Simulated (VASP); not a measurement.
# Zr (P-1) in VASP: single point with PBE

Aim: the single point of Zr with PBE.

Everything below comes from runs of VASP 6.6.1. Logs are shortened: lines on timing, memory, paths and dates and some standing lists are left out, and cuts for length are marked.

### 1 The cell of the first run

The typed cell holds 2 atoms: a = 3.106 Å, b = 3.118 Å, c = 4.892 Å, α = 90.54°, β = 89.80°, γ = 119.47°.

### 2 Single point, PBE (strained and its atoms moved)

INCAR

```
SYSTEM = Zr
PREC     = Accurate       ! precision mode
ENCUT    = 500            ! plane-wave cutoff, eV
EDIFF    = 1E-6           ! SCF threshold, eV
ISMEAR   = 0              ! smearing method
SIGMA    = 0.1            ! smearing width, eV
LREAL    = .FALSE.        ! projectors in reciprocal space
LASPH    = .TRUE.         ! aspherical terms in the spheres
NELM     = 120            ! most SCF steps
ALGO     = Normal         ! electronic algorithm
ISIF     = 2              ! what is computed and relaxed
LWAVE    = .FALSE.        ! write WAVECAR
LCHARG   = .FALSE.        ! write CHGCAR
GGA      = PE             ! functional
NBANDS   = 19             ! bands
GGA_COMPAT= .FALSE.
```

KPOINTS

```
Automatic mesh
0
G
  14 14 8
  0 0 0
```

POSCAR

```
Zr
1.0
    3.1064674115      0.0111827138      0.0053327971
   -1.5435491914      2.7090955526     -0.0144781472
    0.0084925500     -0.0217203400      4.8923264400
Zr
2
Direct
    0.3656237607      0.6829314548      0.2416859613
    0.6343762393      0.3170685452      0.7583140387
```

Potentials or basis: VASP PAW PBE potentials, release 64 (Zr_sv).

On the command line:

```sh
> cat potpaw_PBE.64/Zr_sv/POTCAR > POTCAR
> mpirun -np 1 vasp_std > vasp.out
```

OUTCAR:

```text
SYSTEM = Zr
   PREC = Accurate
   ENCUT = 500
   EDIFF = 1E-6
   ISMEAR = 0
   LREAL = .FALSE.
   LASPH = .TRUE.
   NELM = 120
   ISIF = 2
   GGA = PE

 ion  position               nearest neighbor table
   1  0.366  0.683  0.242-   2 2.91   2 2.94   2 3.05   2 3.06   2 3.08   2 3.21
   2  0.634  0.317  0.758-   1 2.91   1 2.94   1 3.05   1 3.06   1 3.08   1 3.21

  LATTYP: Found a triclinic cell.
 ALAT       =     3.1180045600
 B/A-ratio  =     0.9963077529
 C/A-ratio  =     1.5690746862
 COS(alpha) =     0.0034365192
 COS(beta)  =     0.0093600743
 COS(gamma) =     0.4919202555

  Lattice vectors:

 A1 = (   1.5435491914,  -2.7090955526,   0.0144781472)
 A2 = (   3.1064674115,   0.0111827138,   0.0053327971)
 A3 = (   0.0084925500,  -0.0217203400,   4.8923264400)

Analysis of symmetry for initial positions (statically):
=====================================================================
 Subroutine PRICEL returns:
 Original cell was already a primitive cell.

 Routine SETGRP: Setting up the symmetry group for a
 triclinic supercell.

 Subroutine GETGRP returns: Found  2 space group operations
 (whereof  2 operations were pure point group operations)
 out of a pool of  2 trial point group operations.

The static configuration has the point symmetry S_2 .

Analysis of symmetry for dynamics (positions and initial velocities):
=====================================================================
 Subroutine PRICEL returns:
 Original cell was already a primitive cell.

 Routine SETGRP: Setting up the symmetry group for a
 triclinic supercell.

 Subroutine GETGRP returns: Found  2 space group operations
 (whereof  2 operations were pure point group operations)
 out of a pool of  2 trial point group operations.

The dynamic configuration has the point symmetry S_2 .

 Subroutine INISYM returns: Found  2 space group operations
 (whereof  2 operations are pure point group operations),
 and found     1 'primitive' translations

----------------------------------------------------------------------------------------

                                     Primitive cell

  volume of cell :      41.2560

  direct lattice vectors                    reciprocal lattice vectors
     3.106467412  0.011182714  0.005332797     0.321249716  0.183038369  0.000254976
    -1.543549191  2.709095553 -0.014478147    -0.001328907  0.368378472  0.001637788
     0.008492550 -0.021720340  4.892326440    -0.000354105  0.000890646  0.204406301

  length of vectors
     3.106492117  3.118004560  4.892382026     0.369735703  0.368384509  0.204408548

  position of ions in fractional coordinates (direct lattice)
     0.365623761  0.682931455  0.241685961
     0.634376239  0.317068545  0.758314039

  ion indices of the primitive-cell ions
   primitive index   ion index
                 1           1
                 2           2

----------------------------------------------------------------------------------------

 KPOINTS: Automatic mesh

Automatic generation of k-mesh.
 Grid dimensions read from file:
 generate k-points for:   14   14    8

 Generating k-lattice:

  Cartesian coordinates                     Fractional coordinates (reciprocal lattice)
     0.022946408  0.013074169  0.000018213     0.071428571 -0.000000000  0.000000000
    -0.000094922  0.026312748  0.000116985     0.000000000  0.071428571 -0.000000000
    -0.000044263  0.000111331  0.025550788     0.000000000  0.000000000  0.125000000

  Length of vectors
     0.026409693  0.026313179  0.025551069

  Shift w.r.t. Gamma in fractional coordinates (k-lattice)
     0.000000000  0.000000000  0.000000000

 Subroutine IBZKPT returns following result:
 ===========================================

 Found    788 irreducible k-points:

 Following reciprocal coordinates:
            Coordinates               Weight
  0.000000  0.000000  0.000000      1.000000
  0.071429  0.000000 -0.000000      2.000000
  0.142857 -0.000000 -0.000000      2.000000
  0.214286  0.000000 -0.000000      2.000000
  0.285714 -0.000000 -0.000000      2.000000
  0.357143  0.000000 -0.000000      2.000000
[... 16 lines left out ...]
  0.000000  0.142857 -0.000000      2.000000
  0.071429  0.142857 -0.000000      2.000000
 [... further k-points ...]
   k-points           NKPTS =    788   k-points in BZ     NKDIM =    788   number of bands    NBANDS=     19
   number of dos      NEDOS =    301   number of ions     NIONS =      2
   total plane-waves  NPLWV =  20736
   dimension x,y,z NGX =    24 NGY =   24 NGZ =   36
   dimension x,y,z NGXF=    48 NGYF=   48 NGZF=   72
   ions per type =               2
   NGX,Y,Z   is equivalent  to a cutoff of  12.84, 12.80, 12.23 a.u.
   NGXF,Y,Z  is equivalent  to a cutoff of  25.69, 25.59, 24.47 a.u.
 SYSTEM =  Zr
   PREC   = accura    normal or accurate (medium, high low for compatibility)
   ISTART =      0    job   : 0-new  1-cont  2-samecut
   ICHARG =      2    charge: 1-file 2-atom 10-const
   ISPIN  =      1    spin polarized calculation?
   LNONCOLLINEAR =      F non collinear calculations
   LSORBIT =      F    spin-orbit coupling
   LASPH  =      T    aspherical Exc in radial PAW
   ENCUT  =  500.0 eV  36.75 Ry    6.06 a.u.   5.66  5.68  8.92*2*pi/ulx,y,z
   NELM   =    120;   NELMIN=  2; NELMDL= -5     # of ELM steps
   EDIFF  = 0.1E-05   stopping-criterion for ELM
   LREAL  =      F    real-space projection
   EDIFFG = 0.1E-04   stopping-criterion for IOM
   NSW    =      0    number of steps for IOM
   IBRION =     -1    ionic relax: 0-MD 1-quasi-New 2-CG
   NFREE  =      0    steps in history (QN), initial steepest desc. (CG)
   ISIF   =      2    stress and relaxation
   ISYM   =      2    0-nonsym 1-usesym 2-fastsym
   POTIM  = 0.5000    time-step for ionic-motion
   TEBEG  =    0.0;   TEEND  =   0.0 temperature during run
   PSTRESS=    0.0 pullay stress
   NELECT =      24.0000    total number of electrons
   NUPDOWN=      -1.0000    fix difference up-down
   EMIN   =  10.00;   EMAX   =-10.00  energy-range for DOS
   EFERMI =   0.00;   METHOD = LEGACY
   ISMEAR =     0;   SIGMA  =   0.10  broadening in eV -4-tet -1-fermi 0-gaus
   EFERMI_NEDOS =   21; number of points for ismear=-14 and -15
   IALGO  =     38    algorithm
   IMIX   =      4    mixing-type and parameters
     AMIX     =   0.40;   BMIX     =  1.00
     AMIX_MAG =   1.60;   BMIX_MAG =  1.00
  volume/ion in A,a.u.               =      20.63       139.20
  Fermi-wavevector in a.u.,A,eV,Ry     =   1.366626  2.582549 25.411147  1.867667
  Thomas-Fermi vector in A             =   2.492750
   LORBIT       =      0    0 simple, 1 ext, 2 COOP (PROOUT), +10 PAW based schemes
   GGA     = PE    functional components
   LHFCALC =     F    Hartree Fock is set to
   AEXX    =    0.0000 exact exchange contribution
   IVDW    =     0    specifies the selected vdW correction
   LEPSILON=     F    determine dielectric tensor
   LRPA    =     F    only Hartree local field effects (RPA)
 non-spin polarized calculation
 Gauss-broadening in eV      SIGMA  =   0.10
  energy-cutoff  :      500.00
  volume of cell :       41.26
 maximum number of plane-waves:      1083
   NGX = 11   NGY = 11   NGZ = 17

 number of electron      24.0000001 magnetization

 Free energy of the ion-electron system (eV)
  ---------------------------------------------------
  ext. energy  EPLUGINS =         0.00000000
  ---------------------------------------------------
  free energy    TOTEN  =       -16.76819759 eV

  energy without entropy =      -16.75693148  energy(sigma->0) =      -16.76256454

 E-fermi :  10.3853     XC(G=0): -11.6402

 val. band max:       10.3834791559   @ k =   0.1429   0.2143   0.3750
 cond. band min:      10.3863563594   @ k =   0.0714  -0.2857   0.3750
 fundamental gap:      0.0028772035
 Fermi energy:        10.3852804245

 k-point     1 :       0.0000    0.0000    0.0000
  band No.  band energies     occupation
      1     -38.2436      2.00000
      2     -37.9627      2.00000
      3     -17.0460      2.00000
      4     -15.8262      2.00000
      5     -15.7178      2.00000
      6     -15.5901      2.00000
[... 11 lines left out ...]
     18      13.2192      0.00000
     19      14.7823      0.00000

 k-point     2 :       0.0714    0.0000   -0.0000
  band No.  band energies     occupation
      1     -38.2349      2.00000
      2     -37.9587      2.00000
      3     -17.0265      2.00000
      4     -15.8407      2.00000
      5     -15.7729      2.00000
      6     -15.6353      2.00000
[... 11 lines left out ...]
     18      13.0916      0.00000
     19      15.4914      0.00000

 k-point     3 :       0.1429   -0.0000   -0.0000
  band No.  band energies     occupation
      1     -38.2102      2.00000
      2     -37.9479      2.00000
      3     -16.9703      2.00000
      4     -15.9258      2.00000
      5     -15.8799      2.00000
      6     -15.7606      2.00000
[... 11 lines left out ...]
     18      12.9159      0.00000
     19      16.2675      0.00000

 k-point     4 :       0.2143    0.0000   -0.0000
  band No.  band energies     occupation
      1     -38.1736      2.00000
      2     -37.9328      2.00000
      3     -16.8851      2.00000
      4     -16.1416      2.00000
      5     -15.9368      2.00000
      6     -15.9344      2.00000
[... 11 lines left out ...]
     18      13.5175      0.00000
     19      16.4538      0.00000

 k-point     5 :       0.2857   -0.0000   -0.0000
  band No.  band energies     occupation
      1     -38.1313      2.00000
      2     -37.9174      2.00000
      3     -16.7838      2.00000
      4     -16.3755      2.00000
      5     -16.1201      2.00000
      6     -15.9966      2.00000
[... 11 lines left out ...]
     18      14.3347      0.00000
     19      16.5991      0.00000

 k-point     6 :       0.3571    0.0000   -0.0000
  band No.  band energies     occupation
      1     -38.0913      2.00000
      2     -37.9051      2.00000
      3     -16.6873      2.00000
      4     -16.5798      2.00000
      5     -16.2775      2.00000
      6     -16.0497      2.00000
[... 11 lines left out ...]
     18      15.2186      0.00000
     19      16.6900      0.00000

 k-point     7 :       0.4286    0.0000   -0.0000
  band No.  band energies     occupation
      1     -38.0620      2.00000
      2     -37.8979      2.00000
      3     -16.7229      2.00000
      4     -16.6173      2.00000
      5     -16.3741      2.00000
      6     -16.0858      2.00000
[... 11 lines left out ...]
     18      15.9876      0.00000
     19      16.7363      0.00000

 k-point     8 :       0.5000   -0.0000   -0.0000
  band No.  band energies     occupation
      1     -38.0512      2.00000
      2     -37.8957      2.00000
      3     -16.7714      2.00000
      4     -16.5990      2.00000
      5     -16.4010      2.00000
      6     -16.0985      2.00000
[... 256 lines left out ...]
 k-point    20 :      -0.2143    0.0714    0.0000
  band No.  band energies     occupation
      1     -38.1856      2.00000
      2     -37.9387      2.00000
      3     -16.9122      2.00000
      4     -16.0419      2.00000
      5     -15.9766      2.00000
      6     -15.8210      2.00000
[... 11 lines left out ...]
     18      13.2496      0.00000
     19      16.2249      0.00000

 k-point    21 :      -0.1429    0.0714    0.0000
  band No.  band energies     occupation
      1     -38.2166      2.00000
      2     -37.9517      2.00000
      3     -16.9837      2.00000
      4     -15.9102      2.00000
      5     -15.8413      2.00000
      6     -15.7030      2.00000
[... 11 lines left out ...]
     18      12.8737      0.00000
     19      15.7956      0.00000

 k-point    22 :      -0.0714    0.0714    0.0000
  band No.  band energies     occupation
      1     -38.2337      2.00000
      2     -37.9594      2.00000
      3     -17.0222      2.00000
      4     -15.8669      2.00000
      5     -15.7470      2.00000
      6     -15.6086      2.00000
[... 11 lines left out ...]
     18      12.9970      0.00000
     19      15.0353      0.00000

 k-point    23 :       0.0000    0.1429   -0.0000
  band No.  band energies     occupation
      1     -38.2072      2.00000
      2     -37.9518      2.00000
      3     -16.9550      2.00000
      4     -15.9989      2.00000
      5     -15.7934      2.00000
      6     -15.7429      2.00000
[... 11 lines left out ...]
     18      12.8752      0.00000
     19      15.4676      0.00000

 k-point    24 :       0.0714    0.1429   -0.0000
  band No.  band energies     occupation
      1     -38.1850      2.00000
      2     -37.9430      2.00000
      3     -16.9022      2.00000
      4     -16.0780      2.00000
      5     -15.9300      2.00000
      6     -15.8006      2.00000
[... 11 lines left out ...]
     18      13.2208      0.00000
     19      16.0010      0.00000

 [... further k-points ...]

------------------------ aborting loop because EDIFF is reached ----------------------------------------

  FORCE on cell =-STRESS in cart. coord.  units (eV):
  Direction    XX          YY          ZZ          XY          YZ          ZX
  --------------------------------------------------------------------------------------
  -------------------------------------------------------------------------------------
  Total        3.3590782      3.4686767      4.5888498     -0.4218623      0.0853729     -0.0015154
  in kB      130.4499754    134.7062379    178.2082195    -16.3830441      3.3154624     -0.0588505
  external PRESSURE =     147.7881443 kB  Pullay stress =       0.0000000 kB

 VOLUME and BASIS-vectors are now :
 -----------------------------------------------------------------------------
  energy-cutoff  :      500.00
  volume of cell :       41.26
      direct lattice vectors                 reciprocal lattice vectors
     3.106467412  0.011182714  0.005332797     0.321249716  0.183038369  0.000254976
    -1.543549191  2.709095553 -0.014478147    -0.001328907  0.368378472  0.001637788
     0.008492550 -0.021720340  4.892326440    -0.000354105  0.000890646  0.204406301

 POSITION                                       TOTAL-FORCE (eV/Angst)
 -----------------------------------------------------------------------------------
      0.08371      1.84897      1.17447        -0.097227     -0.022140      0.648604
      1.48770      0.84959      3.70871         0.097227      0.022140     -0.648604
 -----------------------------------------------------------------------------------
    total drift:                                0.000000     -0.000000      0.000000

  FREE ENERGIE OF THE ION-ELECTRON SYSTEM (eV)
  ---------------------------------------------------
  free  energy   TOTEN  =       -16.7681975928 eV

  energy  without entropy=      -16.7569314837  energy(sigma->0) =      -16.76256454
```

Wall time 7.6 min (1 thread of Oxide Virtual Turin-like, shared host); peak memory 0.51 GiB.

What came out:

- Free energy: -16.7682 eV
- Pressure: 14.8 GPa
- Largest force: 0.656 eV/Å
- Band gap on the k mesh: zero (bands 12 and 13 overlap by 1.41 eV)

Forces in eV/Å, atoms in the order of the input:
```
Zr  -0.097 -0.022  0.649
Zr   0.097  0.022 -0.649
```

Caveat: the cell differs from its parent crystal (strained and its atoms moved); the cell stands under pressure.
